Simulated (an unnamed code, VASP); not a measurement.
**Ga2As3 in VASP and in the unnamed code**

INCAR

```
SYSTEM = Ga2As3
ALGO     = Normal         ! electronic algorithm
EDIFF    = 1E-6           ! SCF threshold, eV
ENCUT    = 520            ! plane-wave cutoff, eV
GGA      = PE             ! functional
ISIF     = 2              ! what is computed and relaxed
ISMEAR   = 0              ! smearing method
LASPH    = .True.         ! aspherical terms in the spheres
LCHARG   = .True.         ! write CHGCAR
LELF     = .True.         ! ELF
LREAL    = .False.        ! projectors in reciprocal space
LVHAR    = .True.       
LWAVE    = .False.        ! write WAVECAR
NBANDS   = 28             ! bands
NELM     = 60             ! most SCF steps
PREC     = Accurate       ! precision mode
SIGMA    = 0.1            ! smearing width, eV
```

File KPOINTS:

```
k-points
0
Gamma
  6 6 6
  0 0 0
```

Contents of POSCAR:

```
Ga2As3
1.0
    1.8332497570      1.0584272406      8.4980425497
   -1.8332497570      1.0584272406      8.4980425497
    0.0000000000     -2.1168544813      8.4980425497
Ga As
2 3
Direct
    0.4000000000      0.4000000000      0.4000000000
    0.6000000000      0.6000000000      0.6000000000
    0.0000000000      0.0000000000      0.0000000000
    0.2095000000      0.2095000000      0.2095000000
    0.7905000000      0.7905000000      0.7905000000
```

Input for the unnamed code:

```yaml
crystal:
  lattice:
    - [1.833249757, 1.0584272406, 8.4980425497]
    - [-1.833249757, 1.0584272406, 8.4980425497]
    - [0.0, -2.1168544813, 8.4980425497]
  atoms:
    - { symbol: Ga, position: [0.4, 0.4, 0.4] }
    - { symbol: Ga, position: [0.6, 0.6, 0.6] }
    - { symbol: As, position: [0.0, 0.0, 0.0] }
    - { symbol: As, position: [0.2095, 0.2095, 0.2095] }
    - { symbol: As, position: [0.7905, 0.7905, 0.7905] }
basis:
  ecutwfc: 420
kpoints:
  mp_grid: { grid: [6, 6, 6] }
hamiltonian:
  xc: pbe
scf:
  occupations: { method: gaussian, width: 0.1 }
  lower_state_search: "off"
output:
  forces: true
  stress: true
  eigenvalues: true
```

Alike in both runs: task single point; functional PBE; k mesh 6 × 6 × 6; occupations gaussian, width 0.1 eV; no spin polarisation.

|  | VASP | unnamed code |
| --- | --- | --- |
| version | VASP 6.6.1 | unnamed code |
| potentials or method | VASP PAW PBE potentials, release 64 (Ga_d, As) | scalar-relativistic, plane waves, PAW |
| plane-wave cutoff (eV) | 520 | 420 |
| valence electrons in the cell | 41 | 71 |

The unnamed code gave:

```
gap on the k mesh at the Fermi level (eV)                     : none
pressure (GPa)                                                : 1.0
traceless stress, the component that is largest in VASP (GPa) : -3.63
rms of the force components (eV/Å)                            : 0.253
```

Problem. Estimate VASP's values.

Solution. gap on the k mesh at the Fermi level (eV): none; pressure (GPa): 1.2; traceless stress, the component that is largest in VASP (GPa): -3.63; rms of the force components (eV/Å): 0.259.

Atom by atom the forces differ by 0.007 eV/Å (rms over components). A gap of «none» marks a metal or a gap that the smearing closes. VASP's potentials hold 41 valence electrons a cell and the unnamed code's 71, so a difference there can come from the potentials and not from the codes.

Time and hardware:

|  | VASP | unnamed code |
| --- | --- | --- |
| wall time | not given | 4 s |
| run on | 1 core | 1 thread |
| processor | Intel Xeon Platinum 8259CL (Skylake/Cascade Lake) | Intel Xeon 6975P-C (Granite Rapids) |
| launch command | `mpirun -np 1 vasp_std > vasp.out` | `dft run input.yaml --threads 1 --pin off --max-ram 2560MiB --backend cpu --events-out ev --progress --plain --runs-dir out` |

Each time is that of a single run on a host shared with other jobs, which can slow it. A run may also have computed things that aren't shown. The unnamed code was a development build.
